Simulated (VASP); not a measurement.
# Mo in VASP: relaxation of the atoms with PBE

Aim: the relaxation of the atoms of Mo with PBE.

Program: VASP 6.6.1. These are calculated values, not measurements. Logs are shortened: lines on timing, memory, paths and dates and some standing lists are left out, and cuts for length are marked.

## (1) The cell of the first run

The cell holds a slab with vacuum, 12 atoms: a = 5.474 Å, b = 5.474 Å, c = 20.470 Å, α = 90.00°, β = 90.00°, γ = 109.47°.

## (2) Relaxation of the atoms, PBE

File INCAR:

```
SYSTEM = Mo
PREC = Accurate
ENCUT = 520
EDIFF = 1E-7
ISMEAR = 0
SIGMA = 0.1
LREAL = .False.
LASPH = .True.
NELM = 60
ALGO = Normal
ISIF = 2
LWAVE = .False.
LCHARG = .False.
LDIPOL = .True.
IDIPOL = 3
DIPOL = 0.5 0.5 0.500
GGA = PE
IBRION = 2
NSW = 90
EDIFFG = -0.03
KPAR = 4
```

File KPOINTS:

```
Automatic mesh
0
Gamma
  4 4 1
  0 0 0
```

File POSCAR:

```
Mo
1.0
    5.4740406974      0.0000000000      0.0000000000
   -1.8246802325      5.1609750635      0.0000000000
    0.0000000000      0.0000000000     20.4695355133
Mo
12
Selective dynamics
Direct
    0.2500000000      0.2500000000      0.3908246963  F F F
    0.2500000000      0.7500000000      0.3908246963  F F F
    0.7500000000      0.2500000000      0.3908246963  F F F
    0.7500000000      0.7500000000      0.3908246963  F F F
    0.5000000000      0.5000000000      0.5000000000  T T T
    0.5000000000      0.0000000000      0.5000000000  T T T
    0.0000000000      0.5000000000      0.5000000000  T T T
    0.0000000000      0.0000000000      0.5000000000  T T T
    0.7500000000      0.7500000000      0.6091753037  T T T
    0.7500000000      0.2500000000      0.6091753037  T T T
    0.2500000000      0.7500000000      0.6091753037  T T T
    0.2500000000      0.2500000000      0.6091753037  T T T
```

Potentials or basis: VASP PAW PBE potentials, release 64 (Mo_sv).

Run with:

```bash
> cat potpaw_PBE.64/Mo_sv/POTCAR > POTCAR
> mpirun -np 4 vasp_std > vasp.out
```

OUTCAR:

```text
SYSTEM = Mo
   PREC = Accurate
   ENCUT = 520
   EDIFF = 1E-7
   ISMEAR = 0
   LREAL = .False.
   LASPH = .True.
   NELM = 60
   ISIF = 2
   GGA = PE
   IBRION = 2
   NSW = 90
   EDIFFG = -0.03

 ion  position               nearest neighbor table
   1  0.250  0.250  0.391-   5 2.74   8 2.74   3 2.74   3 2.74   2 2.74   2 2.74   7 3.16   6 3.16
                             4 3.16   4 3.16
   2  0.250  0.750  0.391-   6 2.74   7 2.74   4 2.74   4 2.74   1 2.74   1 2.74   5 3.16   8 3.16
                             3 3.16   3 3.16
   3  0.750  0.250  0.391-   6 2.74   7 2.74   1 2.74   1 2.74   4 2.74   4 2.74   5 3.16   8 3.16
                             2 3.16   2 3.16
   4  0.750  0.750  0.391-   5 2.74   8 2.74   2 2.74   2 2.74   3 2.74   3 2.74   7 3.16   6 3.16
                             1 3.16   1 3.16
   5  0.500  0.500  0.500-   1 2.74   4 2.74   9 2.74  12 2.74   7 2.74   7 2.74   6 2.74   6 2.74
                            11 3.16   2 3.16   3 3.16  10 3.16   8 3.16   8 3.16
   6  0.500  0.000  0.500-   2 2.74   3 2.74  10 2.74  11 2.74   8 2.74   8 2.74   5 2.74   5 2.74
                             4 3.16  12 3.16   9 3.16   1 3.16   7 3.16   7 3.16
   7  0.000  0.500  0.500-   2 2.74   3 2.74  10 2.74  11 2.74   5 2.74   5 2.74   8 2.74   8 2.74
                             4 3.16  12 3.16   9 3.16   1 3.16   6 3.16   6 3.16
   8  0.000  0.000  0.500-   1 2.74   4 2.74   9 2.74  12 2.74   6 2.74   6 2.74   7 2.74   7 2.74
                            11 3.16   2 3.16   3 3.16  10 3.16   5 3.16   5 3.16
   9  0.750  0.750  0.609-   5 2.74   8 2.74  11 2.74  11 2.74  10 2.74  10 2.74   7 3.16   6 3.16
[... 15 lines left out ...]
 A1 = (   5.4740406974,   0.0000000000,   0.0000000000)
 A2 = (  -1.8246802325,   5.1609750635,   0.0000000000)
 A3 = (   0.0000000000,   0.0000000000,  20.4695355133)

Analysis of symmetry for initial positions (statically):
=====================================================================
 Subroutine PRICEL returns following result:

  LATTYP: Found a base centered orthorhombic cell.
 ALAT       =     3.1604388702
 B/A-ratio  =     1.4142135624
 C/A-ratio  =     6.4768015944
[... 12 lines left out ...]
 Subroutine GETGRP returns: Found  8 space group operations
 (whereof  8 operations were pure point group operations)
 out of a pool of  8 trial point group operations.

The static configuration has the point symmetry D_2h.

Analysis of symmetry for dynamics (positions and initial velocities):
=====================================================================
 Subroutine PRICEL returns following result:

  LATTYP: Found a base centered orthorhombic cell.
 ALAT       =     3.1604388702
 B/A-ratio  =     1.4142135624
 C/A-ratio  =     6.4768015944
[... 12 lines left out ...]
 Subroutine GETGRP returns: Found  8 space group operations
 (whereof  8 operations were pure point group operations)
 out of a pool of  8 trial point group operations.

The dynamic configuration has the point symmetry D_2h.

Analysis of constrained symmetry for selective dynamics:
=====================================================================
 Subroutine PRICEL returns following result:

  LATTYP: Found a base centered orthorhombic cell.
 ALAT       =     3.1604388702
 B/A-ratio  =     1.4142135624
 C/A-ratio  =     6.4768015944
[... 12 lines left out ...]
 Subroutine GETGRP returns: Found  4 space group operations
 (whereof  4 operations were pure point group operations)
 out of a pool of  8 trial point group operations.

The constrained configuration has the point symmetry C_2v.

 Subroutine INISYM returns: Found  4 space group operations
 (whereof  4 operations are pure point group operations),
 and found     4 'primitive' translations

----------------------------------------------------------------------------------------

                                     Primitive cell

  volume of cell :     144.5732

  direct lattice vectors                    reciprocal lattice vectors
     2.737020349  0.000000000  0.000000000     0.365360820  0.129174557  0.000000000
    -0.912340116  2.580487532  0.000000000     0.000000000  0.387523671  0.000000000
     0.000000000  0.000000000 20.469535513     0.000000000  0.000000000  0.048853087

  length of vectors
     2.737020349  2.737020349 20.469535513     0.387523671  0.387523671  0.048853087

  position of ions in fractional coordinates (direct lattice)
     0.500000000  0.500000000  0.390824696
     0.000000000  0.000000000  0.500000000
     0.500000000  0.500000000  0.609175304

  ion indices of the primitive-cell ions
   primitive index   ion index
                 1           1
                 2           5
                 3          12

----------------------------------------------------------------------------------------

 KPOINTS: Automatic mesh

Automatic generation of k-mesh.
 Grid dimensions read from file:
 generate k-points for:    4    4    1

 Generating k-lattice:

  Cartesian coordinates                     Fractional coordinates (reciprocal lattice)
     0.045670103  0.016146820  0.000000000     0.250000000  0.000000000  0.000000000
     0.000000000  0.048440459  0.000000000     0.000000000  0.250000000  0.000000000
     0.000000000  0.000000000  0.048853087     0.000000000  0.000000000  1.000000000

  Length of vectors
     0.048440459  0.048440459  0.048853087

  Shift w.r.t. Gamma in fractional coordinates (k-lattice)
     0.000000000  0.000000000  0.000000000

 Subroutine IBZKPT returns following result:
 ===========================================

 Found      7 irreducible k-points:

 Following reciprocal coordinates:
            Coordinates               Weight
  0.000000  0.000000  0.000000      1.000000
  0.250000  0.000000  0.000000      4.000000
  0.500000  0.000000  0.000000      2.000000
  0.250000  0.250000  0.000000      2.000000
  0.500000  0.250000  0.000000      4.000000
 -0.250000  0.250000  0.000000      2.000000
  0.500000  0.500000  0.000000      1.000000
   k-points           NKPTS =      7   k-points in BZ     NKDIM =      7   number of bands    NBANDS=    100
   number of dos      NEDOS =    301   number of ions     NIONS =     12
   total plane-waves  NPLWV = 282240
   dimension x,y,z NGX =    42 NGY =   42 NGZ =  160
   dimension x,y,z NGXF=    84 NGYF=   84 NGZF=  320
   ions per type =              12
   NGX,Y,Z   is equivalent  to a cutoff of  12.76, 12.76, 12.99 a.u.
   NGXF,Y,Z  is equivalent  to a cutoff of  25.51, 25.51, 25.99 a.u.
 SYSTEM =  Mo
   PREC   = accura    normal or accurate (medium, high low for compatibility)
   ISTART =      0    job   : 0-new  1-cont  2-samecut
   ICHARG =      2    charge: 1-file 2-atom 10-const
   ISPIN  =      1    spin polarized calculation?
   LNONCOLLINEAR =      F non collinear calculations
   LSORBIT =      F    spin-orbit coupling
   LASPH  =      T    aspherical Exc in radial PAW
   ENCUT  =  520.0 eV  38.22 Ry    6.18 a.u.  10.18 10.18 38.06*2*pi/ulx,y,z
   NELM   =     60;   NELMIN=  2; NELMDL= -5     # of ELM steps
   EDIFF  = 0.1E-06   stopping-criterion for ELM
   LREAL  =      F    real-space projection
   EDIFFG = -.3E-01   stopping-criterion for IOM
   NSW    =     90    number of steps for IOM
   IBRION =      2    ionic relax: 0-MD 1-quasi-New 2-CG
   NFREE  =      1    steps in history (QN), initial steepest desc. (CG)
   ISIF   =      2    stress and relaxation
   ISYM   =      2    0-nonsym 1-usesym 2-fastsym
   POTIM  = 0.5000    time-step for ionic-motion
   TEBEG  =    0.0;   TEEND  =   0.0 temperature during run
   PSTRESS=    0.0 pullay stress
   NELECT =     168.0000    total number of electrons
   NUPDOWN=      -1.0000    fix difference up-down
   EMIN   =  10.00;   EMAX   =-10.00  energy-range for DOS
   EFERMI =   0.00;   METHOD = LEGACY
   ISMEAR =     0;   SIGMA  =   0.10  broadening in eV -4-tet -1-fermi 0-gaus
   EFERMI_NEDOS =   21; number of points for ismear=-14 and -15
   IALGO  =     38    algorithm
   IMIX   =      4    mixing-type and parameters
     AMIX     =   0.40;   BMIX     =  1.00
     AMIX_MAG =   1.60;   BMIX_MAG =  1.00
  volume/ion in A,a.u.               =      48.19       325.21
  Fermi-wavevector in a.u.,A,eV,Ry     =   1.084248  2.048932 15.994926  1.175594
  Thomas-Fermi vector in A             =   2.220334
   LORBIT       =      0    0 simple, 1 ext, 2 COOP (PROOUT), +10 PAW based schemes
   GGA     = PE    functional components
   LHFCALC =     F    Hartree Fock is set to
   AEXX    =    0.0000 exact exchange contribution
   IVDW    =     0    specifies the selected vdW correction
   LEPSILON=     F    determine dielectric tensor
   LRPA    =     F    only Hartree local field effects (RPA)
 conjugate gradient relaxation of ions
 non-spin polarized calculation
 Gauss-broadening in eV      SIGMA  =   0.10
  energy-cutoff  :      520.00
  volume of cell :      578.29
 maximum number of plane-waves:     15591
 NGX is ok and might be reduce to    42

--------------------------------------- Ionic step        1  -------------------------------------------

 number of electron     167.9999984 magnetization

 Free energy of the ion-electron system (eV)
  ---------------------------------------------------
  ext. energy  EPLUGINS =         0.00000000
  ---------------------------------------------------
  free energy    TOTEN  =      -120.91909656 eV

  energy without entropy =     -120.85489847  energy(sigma->0) =     -120.88699751

------------------------ aborting loop because EDIFF is reached ----------------------------------------

  FORCE on cell =-STRESS in cart. coord.  units (eV):
  Direction    XX          YY          ZZ          XY          YZ          ZX
  --------------------------------------------------------------------------------------
  -------------------------------------------------------------------------------------
  Total      -15.2060418    -16.1386901    -12.3103192     -1.3189638      0.0000000      0.0000000
  in kB      -42.1287907    -44.7127203    -34.1061052     -3.6542283      0.0000000      0.0000000
  external PRESSURE =     -40.3158720 kB  Pullay stress =       0.0000000 kB
[... 127 lines left out ...]
 number of electron     167.9999987 magnetization

------------------------ aborting loop because EDIFF is reached ----------------------------------------

 vacuum level on the upper side and lower side of the slab       (xc-potential included)        -0.046         0.038

  FORCE on cell =-STRESS in cart. coord.  units (eV):
  Direction    XX          YY          ZZ          XY          YZ          ZX
  --------------------------------------------------------------------------------------
  -------------------------------------------------------------------------------------
  Total      -10.3786728    -11.5656358     -3.2083261     -1.6786193      0.0000000      0.0000000
  in kB      -28.7544213    -32.0429377     -8.8887628     -4.6506645      0.0000000      0.0000000
  external PRESSURE =     -23.2287072 kB  Pullay stress =       0.0000000 kB
[... 27 lines left out ...]
  FREE ENERGIE OF THE ION-ELECTRON SYSTEM (eV)
  ---------------------------------------------------
  free  energy   TOTEN  =      -121.1404207201 eV

  energy  without entropy=     -121.0912479850  energy(sigma->0) =     -121.11583435

 dipolmoment           0.000000      0.000000      0.035339 electrons x Angstroem

--------------------------------------- Ionic step        5  -------------------------------------------

 number of electron     167.9999987 magnetization

 dipolmoment           0.000000      0.000000     -0.000109 electrons x Angstroem

 Free energy of the ion-electron system (eV)
  ---------------------------------------------------
  ext. energy  EPLUGINS =         0.00000000
  ---------------------------------------------------
  free energy    TOTEN  =      -121.17930307 eV

  energy without entropy =     -121.13203374  energy(sigma->0) =     -121.15566841

 E-fermi :   0.9991     XC(G=0):  -5.3330

 val. band max:        0.9762495611   @ k =   0.2500   0.2500   0.0000
 cond. band min:       1.0225646235   @ k =   0.5000   0.2500   0.0000
 fundamental gap:      0.0463150625
 Fermi energy:         0.9991246866

 k-point     1 :       0.0000    0.0000    0.0000
  band No.  band energies     occupation
      1     -60.2705      2.00000
      2     -60.0948      2.00000
      3     -60.0948      2.00000
      4     -60.0300      2.00000
      5     -59.9548      2.00000
      6     -59.9071      2.00000
[... 682 lines left out ...]
     95       1.8124      0.00000
     96       1.8124      0.00000
 [bands above 96 left out]

------------------------ aborting loop because EDIFF is reached ----------------------------------------

 vacuum level on the upper side and lower side of the slab       (xc-potential included)        -0.004        -0.003

  FORCE on cell =-STRESS in cart. coord.  units (eV):
  Direction    XX          YY          ZZ          XY          YZ          ZX
  --------------------------------------------------------------------------------------
  -------------------------------------------------------------------------------------
  Total       -8.8469131    -10.1312009     -0.0718709     -1.8162572      0.0000000      0.0000000
  in kB      -24.5106355    -28.0687930     -0.1991205     -5.0319947      0.0000000      0.0000000
  external PRESSURE =     -17.5928497 kB  Pullay stress =       0.0000000 kB
[... 27 lines left out ...]
  FREE ENERGIE OF THE ION-ELECTRON SYSTEM (eV)
  ---------------------------------------------------
  free  energy   TOTEN  =      -121.1793030690 eV

  energy  without entropy=     -121.1320337441  energy(sigma->0) =     -121.15566841

 reached required accuracy - stopping structural energy minimisation

 vacuum level on the upper side and lower side of the slab         5.686         5.687
```

It took 18 min on 4 MPI ranks of Intel Xeon 6975P-C (Granite Rapids), shared host; peak memory 0.81 GiB.

Results:

- Free energy: -121.1793 eV
- Energy gained by relaxing: 21.7 meV/atom
- Ionic steps: 5
- Band gap on the k mesh: zero (bands 84 and 85 overlap by 1.91 eV)

The path:
```
step  energy change (eV)  largest force on free atoms (eV/Å)  pressure (GPa)
   1              0.0000                              0.6845           -4.03
   2             -0.0785                              0.4998           -3.64
   3             -0.1561                              0.5535           -2.66
   4             -0.2213                              0.3473           -2.32
   5             -0.2602                              0.0033           -1.76
```

Final structure:
```
Mo
1.0
     5.47404    0.00000    0.00000
    -1.82468    5.16098    0.00000
     0.00000    0.00000   20.46954
Mo
12
Direct
  0.25000 0.25000 0.39082
  0.25000 0.75000 0.39082
  0.75000 0.25000 0.39082
  0.75000 0.75000 0.39082
  0.50000 0.50000 0.49563
  0.50000 0.00000 0.49563
  0.00000 0.50000 0.49563
  0.00000 0.00000 0.49563
  0.75000 0.75000 0.60041
  0.75000 0.25000 0.60041
  0.25000 0.75000 0.60041
  0.25000 0.25000 0.60041
```

The gap in the log of VASP goes by the Fermi energy; the results here count the filled bands.